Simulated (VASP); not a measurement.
# SnO2 (P4_2/mnm) in VASP: single point with PBEsol

Aim: the single point of SnO2 with PBEsol.

Everything below comes from runs of VASP 6.6.1. Logs are shortened: lines on timing, memory, paths and dates and some standing lists are left out, and cuts for length are marked.

## Step 1: The cell of the first run

The structure is tetragonal, space group P4_2/mnm (No. 136). The conventional cell has a = 4.428 Å, b = 4.428 Å, c = 3.427 Å, α = 90.00°, β = 90.00°, γ = 90.00°. Sn (site symmetry mmm) has 6 O at 1.94 to 2.08 Å within 2.6 Å. Within 2.6 Å of O (site symmetry m2m) lie 3 Sn at 1.94 to 2.08 Å and 1 O at 2.38 Å.

## Step 2: Single point, PBEsol

Contents of INCAR:

```
  PREC = Accurate
  ENCUT = 520
  EDIFF = 1E-6
  ISMEAR = -1
  SIGMA = 0.05
  LREAL = F
  LASPH = T
  NELM = 120
  ALGO = Normal
  ISIF = 2
  LWAVE = F
  LCHARG = F
  GGA = PS
  NBANDS = 35
  GGA_COMPAT = F
```

Contents of KPOINTS:

```
regular mesh
0
Gamma
  5 5 4
```

Contents of POSCAR:

```
SnO2
1.0
    4.4279340000      0.0000000000      0.0000000000
    0.0000000000      4.4279340000      0.0000000000
    0.0000000000      0.0000000000      3.4273535111
Sn O
2 4
Direct
    0.0000000000      0.0000000000      0.0000000000
    0.5000000000      0.5000000000      0.5000000000
    0.3103570000      0.3103570000      0.0000000000
    0.6896430000      0.6896430000      0.0000000000
    0.1896430000      0.8103570000      0.5000000000
    0.8103570000      0.1896430000      0.5000000000
```

Potentials or basis: VASP PAW PBE potentials, release 64 (Sn_d, O).

On the command line:

```sh
$ cat potpaw_PBE.64/Sn_d/POTCAR potpaw_PBE.64/O/POTCAR > POTCAR
$ mpirun -np 1 vasp_std > vasp.out
```

OUTCAR:

```text
PREC = Accurate
   ENCUT = 520
   EDIFF = 1E-6
   ISMEAR = -1
   LREAL = F
   LASPH = T
   NELM = 120
   ISIF = 2
   GGA = PS

 ion  position               nearest neighbor table
   1  0.000  0.000  0.000-   3 1.94   4 1.94   5 2.08   6 2.08   5 2.08   6 2.08   2 3.57   2 3.57
                             2 3.57   2 3.57   2 3.57   2 3.57   2 3.57   2 3.57
   2  0.500  0.500  0.500-   5 1.94   6 1.94   3 2.08   4 2.08   3 2.08   4 2.08   1 3.57   1 3.57
                             1 3.57   1 3.57   1 3.57   1 3.57   1 3.57   1 3.57
   3  0.310  0.310  0.000-   1 1.94   2 2.08   2 2.08
   4  0.690  0.690  0.000-   1 1.94   2 2.08   2 2.08
   5  0.190  0.810  0.500-   2 1.94   1 2.08   1 2.08
   6  0.810  0.190  0.500-   2 1.94   1 2.08   1 2.08

  LATTYP: Found a simple tetragonal cell.
 ALAT       =     4.4279340000
 C/A-ratio  =     0.7740299451

  Lattice vectors:

 A1 = (   4.4279340000,   0.0000000000,   0.0000000000)
 A2 = (   0.0000000000,   4.4279340000,   0.0000000000)
 A3 = (   0.0000000000,   0.0000000000,   3.4273535111)

Analysis of symmetry for initial positions (statically):
=====================================================================
 Subroutine PRICEL returns:
 Original cell was already a primitive cell.

 Routine SETGRP: Setting up the symmetry group for a
 simple tetragonal supercell.

 Subroutine GETGRP returns: Found 16 space group operations
 (whereof  8 operations were pure point group operations)
 out of a pool of 16 trial point group operations.

The static configuration has the point symmetry D_2h.
 The point group associated with its full space group is D_4h.

Analysis of symmetry for dynamics (positions and initial velocities):
=====================================================================
 Subroutine PRICEL returns:
 Original cell was already a primitive cell.

 Routine SETGRP: Setting up the symmetry group for a
 simple tetragonal supercell.

 Subroutine GETGRP returns: Found 16 space group operations
 (whereof  8 operations were pure point group operations)
 out of a pool of 16 trial point group operations.

The dynamic configuration has the point symmetry D_2h.
 The point group associated with its full space group is D_4h.

 Subroutine INISYM returns: Found 16 space group operations
 (whereof  8 operations are pure point group operations),
 and found     1 'primitive' translations

----------------------------------------------------------------------------------------

                                     Primitive cell

  volume of cell :      67.1987

  direct lattice vectors                    reciprocal lattice vectors
     4.427934000  0.000000000  0.000000000     0.225838958  0.000000000  0.000000000
     0.000000000  4.427934000  0.000000000     0.000000000  0.225838958  0.000000000
     0.000000000  0.000000000  3.427353511     0.000000000  0.000000000  0.291770311

  length of vectors
     4.427934000  4.427934000  3.427353511     0.225838958  0.225838958  0.291770311

  position of ions in fractional coordinates (direct lattice)
     0.000000000  0.000000000  0.000000000
     0.500000000  0.500000000  0.500000000
     0.310357000  0.310357000  0.000000000
     0.689643000  0.689643000  0.000000000
     0.189643000  0.810357000  0.500000000
     0.810357000  0.189643000  0.500000000

  ion indices of the primitive-cell ions
   primitive index   ion index
                 1           1
                 2           2
                 3           3
                 4           4
                 5           5
                 6           6

----------------------------------------------------------------------------------------

 KPOINTS: regular mesh

Automatic generation of k-mesh.
 Grid dimensions read from file:
 generate k-points for:    5    5    4

 Generating k-lattice:

  Cartesian coordinates                     Fractional coordinates (reciprocal lattice)
     0.045167792  0.000000000  0.000000000     0.200000000  0.000000000  0.000000000
     0.000000000  0.045167792  0.000000000     0.000000000  0.200000000  0.000000000
     0.000000000  0.000000000  0.072942578     0.000000000  0.000000000  0.250000000

  Length of vectors
     0.045167792  0.045167792  0.072942578

  Shift w.r.t. Gamma in fractional coordinates (k-lattice)
     0.000000000  0.000000000  0.000000000

 Subroutine IBZKPT returns following result:
 ===========================================

 Found     18 irreducible k-points:

 Following reciprocal coordinates:
            Coordinates               Weight
  0.000000  0.000000  0.000000      1.000000
  0.200000  0.000000  0.000000      4.000000
  0.400000  0.000000  0.000000      4.000000
  0.200000  0.200000  0.000000      4.000000
  0.400000  0.200000  0.000000      8.000000
  0.400000  0.400000  0.000000      4.000000
[... 10 lines left out ...]
  0.400000  0.200000  0.500000      8.000000
  0.400000  0.400000  0.500000      4.000000
   k-points           NKPTS =     18   k-points in BZ     NKDIM =     18   number of bands    NBANDS=     35
   number of dos      NEDOS =    301   number of ions     NIONS =      6
   total plane-waves  NPLWV =  36288
   dimension x,y,z NGX =    36 NGY =   36 NGZ =   28
   dimension x,y,z NGXF=    72 NGYF=   72 NGZF=   56
   ions per type =               2   4
   NGX,Y,Z   is equivalent  to a cutoff of  13.52, 13.52, 13.58 a.u.
   NGXF,Y,Z  is equivalent  to a cutoff of  27.03, 27.03, 27.16 a.u.
 SYSTEM =  unknown system
   PREC   = accura    normal or accurate (medium, high low for compatibility)
   ISTART =      0    job   : 0-new  1-cont  2-samecut
   ICHARG =      2    charge: 1-file 2-atom 10-const
   ISPIN  =      1    spin polarized calculation?
   LNONCOLLINEAR =      F non collinear calculations
   LSORBIT =      F    spin-orbit coupling
   LASPH  =      T    aspherical Exc in radial PAW
   ENCUT  =  520.0 eV  38.22 Ry    6.18 a.u.   8.23  8.23  6.37*2*pi/ulx,y,z
   NELM   =    120;   NELMIN=  2; NELMDL= -5     # of ELM steps
   EDIFF  = 0.1E-05   stopping-criterion for ELM
   LREAL  =      F    real-space projection
   EDIFFG = 0.1E-04   stopping-criterion for IOM
   NSW    =      0    number of steps for IOM
   IBRION =     -1    ionic relax: 0-MD 1-quasi-New 2-CG
   NFREE  =      0    steps in history (QN), initial steepest desc. (CG)
   ISIF   =      2    stress and relaxation
   ISYM   =      2    0-nonsym 1-usesym 2-fastsym
   POTIM  = 0.5000    time-step for ionic-motion
   TEBEG  =    0.0;   TEEND  =   0.0 temperature during run
   PSTRESS=    0.0 pullay stress
   NELECT =      52.0000    total number of electrons
   NUPDOWN=      -1.0000    fix difference up-down
   EMIN   =  10.00;   EMAX   =-10.00  energy-range for DOS
   EFERMI =   0.00;   METHOD = LEGACY
   ISMEAR =    -1;   SIGMA  =   0.05  broadening in eV -4-tet -1-fermi 0-gaus
   EFERMI_NEDOS =   21; number of points for ismear=-14 and -15
   IALGO  =     38    algorithm
   IMIX   =      4    mixing-type and parameters
     AMIX     =   0.40;   BMIX     =  1.00
     AMIX_MAG =   1.60;   BMIX_MAG =  1.00
  volume/ion in A,a.u.               =      11.20        75.58
  Fermi-wavevector in a.u.,A,eV,Ry     =   1.502988  2.840236 30.735198  2.258973
  Thomas-Fermi vector in A             =   2.614157
   LORBIT       =      0    0 simple, 1 ext, 2 COOP (PROOUT), +10 PAW based schemes
   GGA     = PS    functional components
   LHFCALC =     F    Hartree Fock is set to
   AEXX    =    0.0000 exact exchange contribution
   IVDW    =     0    specifies the selected vdW correction
   LEPSILON=     F    determine dielectric tensor
   LRPA    =     F    only Hartree local field effects (RPA)
 non-spin polarized calculation
  energy-cutoff  :      520.00
  volume of cell :       67.20
 maximum number of plane-waves:      1857
 NGX is ok and might be reduce to    36

 number of electron      51.9999988 magnetization

 Free energy of the ion-electron system (eV)
  ---------------------------------------------------
  ext. energy  EPLUGINS =         0.00000000
  ---------------------------------------------------
  free energy    TOTEN  =       -38.88255844 eV

  energy without entropy =      -38.88255844  energy(sigma->0) =      -38.88255844

 E-fermi :   7.5294     XC(G=0): -11.9387

 val. band max:        6.7227665215   @ k =   0.0000   0.0000   0.0000
 cond. band min:       8.3308863924   @ k =   0.0000   0.0000   0.0000
 fundamental gap:      1.6081198709
 Fermi energy:         7.5293729614

 k-point     1 :       0.0000    0.0000    0.0000
  band No.  band energies     occupation
      1     -14.3233      2.00000
      2     -13.4045      2.00000
      3     -13.1168      2.00000
      4     -13.0542      2.00000
      5     -13.0129      2.00000
      6     -13.0129      2.00000
[... 27 lines left out ...]
     34      20.4081      0.00000
     35      20.4444      0.00000

 k-point     2 :       0.2000    0.0000    0.0000
  band No.  band energies     occupation
      1     -14.2433      2.00000
      2     -13.3837      2.00000
      3     -13.2366      2.00000
      4     -13.0661      2.00000
      5     -13.0076      2.00000
      6     -13.0071      2.00000
[... 27 lines left out ...]
     34      19.9807      0.00000
     35      20.5002      0.00000

 k-point     3 :       0.4000    0.0000    0.0000
  band No.  band energies     occupation
      1     -14.0124      2.00000
      2     -13.6688      2.00000
      3     -13.1901      2.00000
      4     -13.1076      2.00000
      5     -12.9981      2.00000
      6     -12.9975      2.00000
[... 27 lines left out ...]
     34      19.7763      0.00000
     35      19.8152      0.00000
[... 495 lines left out ...]
 k-point    17 :       0.4000    0.2000    0.5000
  band No.  band energies     occupation
      1     -14.0822      2.00000
      2     -13.9445      2.00000
      3     -13.3396      2.00000
      4     -13.0599      2.00000
      5     -12.8257      2.00000
      6     -12.8156      2.00000
[... 27 lines left out ...]
     34      19.2467      0.00000
     35      19.6469      0.00000

 k-point    18 :       0.4000    0.4000    0.5000
  band No.  band energies     occupation
      1     -13.9487      2.00000
      2     -13.7221      2.00000
      3     -13.6508      2.00000
      4     -13.3502      2.00000
      5     -12.8096      2.00000
      6     -12.8001      2.00000
[... 27 lines left out ...]
     34      18.5664      0.00000
     35      20.6972      0.00000

------------------------ aborting loop because EDIFF is reached ----------------------------------------

  FORCE on cell =-STRESS in cart. coord.  units (eV):
  Direction    XX          YY          ZZ          XY          YZ          ZX
  --------------------------------------------------------------------------------------
  -------------------------------------------------------------------------------------
  Total       10.5355767     10.5355767      0.3792838      0.0000000      0.0000000      0.0000000
  in kB      251.1931050    251.1931050      9.0430251      0.0000000      0.0000000      0.0000000
  external PRESSURE =     170.4764117 kB  Pullay stress =       0.0000000 kB

 VOLUME and BASIS-vectors are now :
 -----------------------------------------------------------------------------
  energy-cutoff  :      520.00
  volume of cell :       67.20
      direct lattice vectors                 reciprocal lattice vectors
     4.427934000  0.000000000  0.000000000     0.225838958  0.000000000  0.000000000
     0.000000000  4.427934000  0.000000000     0.000000000  0.225838958  0.000000000
     0.000000000  0.000000000  3.427353511     0.000000000  0.000000000  0.291770311

 POSITION                                       TOTAL-FORCE (eV/Angst)
 -----------------------------------------------------------------------------------
      0.00000      0.00000      0.00000         0.000000      0.000000      0.000000
      2.21397      2.21397      1.71368         0.000000      0.000000      0.000000
      1.37424      1.37424      0.00000         0.005377      0.005377     -0.000000
      3.05369      3.05369      0.00000        -0.005377     -0.005377      0.000000
      0.83973      3.58821      1.71368        -0.005377      0.005377     -0.000000
      3.58821      0.83973      1.71368         0.005377     -0.005377      0.000000
 -----------------------------------------------------------------------------------
    total drift:                                0.000000      0.000000      0.000000

  FREE ENERGIE OF THE ION-ELECTRON SYSTEM (eV)
  ---------------------------------------------------
  free  energy   TOTEN  =       -38.8825584443 eV

  energy  without entropy=      -38.8825584406  energy(sigma->0) =      -38.88255844
```

Run time: 57 s. Hardware: 1 thread of Intel Xeon 8481C, shared host; peak memory 0.19 GiB.

What came out:

| Property | Result |
| --- | --- |
| Free energy | -38.8826 eV |
| Pressure | 17.0 GPa |
| Largest force | 0.008 eV/Å |
| Band gap on the k mesh | 1.61 eV |

Forces on the atoms (eV/Å):
```
Sn   0.000  0.000  0.000
Sn   0.000  0.000  0.000
O    0.005  0.005  0.000
O   -0.005 -0.005  0.000
O   -0.005  0.005  0.000
O    0.005 -0.005  0.000
```

Levels at points of the mesh, in eV from the valence-band top:
| k point | band 22 | band 23 | band 24 | band 25 | band 26 | band 27 | band 28 | band 29 | band 30 | band 31 |
| --- | --- | --- | --- | --- | --- | --- | --- | --- | --- | --- |
| (0.00, 0.00, 0.00) | -1.35 | -1.35 | -0.60 | -0.60 | 0.00 | 1.61 | 5.26 | 5.65 | 5.65 | 9.73 |
| (0.00, 0.00, 0.50) | -2.30 | -1.80 | -1.80 | -1.22 | -1.22 | 6.63 | 6.63 | 9.47 | 9.47 | 10.27 |

Caveat: the k points lie up to 0.46 Å⁻¹ apart; the PAW data sets were made with another functional, which shifts forces and pressure a little; spin-orbit coupling is left out, which moves the levels of the heavy elements.
